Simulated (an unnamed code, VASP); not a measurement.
Two plane-wave programs on Al2Cu

File INCAR:

```
  ALGO = Fast
  EDIFF = 1E-7
  ENCUT = 520
  GGA = PE
  ISIF = 2
  ISMEAR = 0
  LASPH = True
  LCHARG = False
  LREAL = False
  LWAVE = False
  NBANDS = 26
  NELM = 80
  PREC = Accurate
  SIGMA = 0.15
```

The input KPOINTS:

```
k-points
0
Gamma
  10 10 10
```

The input POSCAR:

```
Al2Cu
1.0
   -3.1472000000      3.1472000000      2.3192000000
    3.1472000000     -3.1472000000      2.3192000000
    3.1472000000      3.1472000000     -2.3192000000
Al Cu
4 2
Direct
    0.1587211657      0.6587211657      0.8174423314
    0.6587211657      0.8412788343      0.5000000000
    0.8412788343      0.3412788343      0.1825576686
    0.3412788343      0.1587211657      0.5000000000
    0.7500000000      0.7500000000      0.0000000000
    0.2500000000      0.2500000000      0.0000000000
```

Input for the unnamed code:

```yaml
crystal:
  lattice:
    - [-3.1472, 3.1472, 2.3192]
    - [3.1472, -3.1472, 2.3192]
    - [3.1472, 3.1472, -2.3192]
  atoms:
    - { symbol: Al, position: [0.1587211657, 0.6587211657, 0.8174423314] }
    - { symbol: Al, position: [0.6587211657, 0.8412788343, 0.5] }
    - { symbol: Al, position: [0.8412788343, 0.3412788343, 0.1825576686] }
    - { symbol: Al, position: [0.3412788343, 0.1587211657, 0.5] }
    - { symbol: Cu, position: [0.75, 0.75, 0.0] }
    - { symbol: Cu, position: [0.25, 0.25, 0.0] }
basis:
  ecutwfc: 520.0
kpoints:
  mp_grid: { grid: [10, 10, 10] }
hamiltonian:
  xc: pbe
  pseudopotentials: { kind: paw, paw: { folder: soft_1 } }
scf:
  occupations: { method: gaussian, width: 0.15 }
output:
  forces: true
  stress: true
  eigenvalues: true
  write_density: true
  write_potential: true
  elf: true
  volumetric_format: npy
```

Alike in both runs: task single point; functional PBE; k mesh 10 × 10 × 10; occupations gaussian, width 0.15 eV; no spin polarisation.

|  | VASP | unnamed code |
| --- | --- | --- |
| version | VASP 6.6.1 | unnamed code |
| potentials or method | VASP PAW PBE potentials, release 64 (Al, Cu) | scalar-relativistic, plane waves, PAW |
| plane-wave cutoff (eV) | 520 | 520 |
| valence electrons in the cell | 34 | 50 |

|  | VASP | unnamed code | unnamed code less VASP |
| --- | --- | --- | --- |
| gap on the k mesh at the Fermi level (eV) | none | none | - |
| pressure (GPa) | -1.7 | -1.9 | -0.17 |
| traceless stress, the component that is largest in VASP (GPa) | 8.62 | 8.63 | +0.014 |
| rms of the force components (eV/Å) | 0.086 | 0.084 | -0.0024 |

Atom by atom the forces differ by 0.002 eV/Å (rms over components). A gap of «none» marks a metal or a gap that the smearing closes. The functional is the same, so the differences come from potentials, cutoffs and numerics. VASP's potentials hold 34 valence electrons a cell and the unnamed code's 50, so a difference there can come from the potentials and not from the codes.

Time and hardware:

- unnamed code: 4.7 s of wall time on 4 threads of an Intel Xeon 6975P-C (Granite Rapids), started by `dft run input.yaml --threads 4 --pin off --max-ram 8192MiB --backend cpu --events-out ev --progress --plain --runs-dir out`.

Each run was timed once on a shared host, so it is rough. A time includes anything else that the run computed. The unnamed code was a development build.
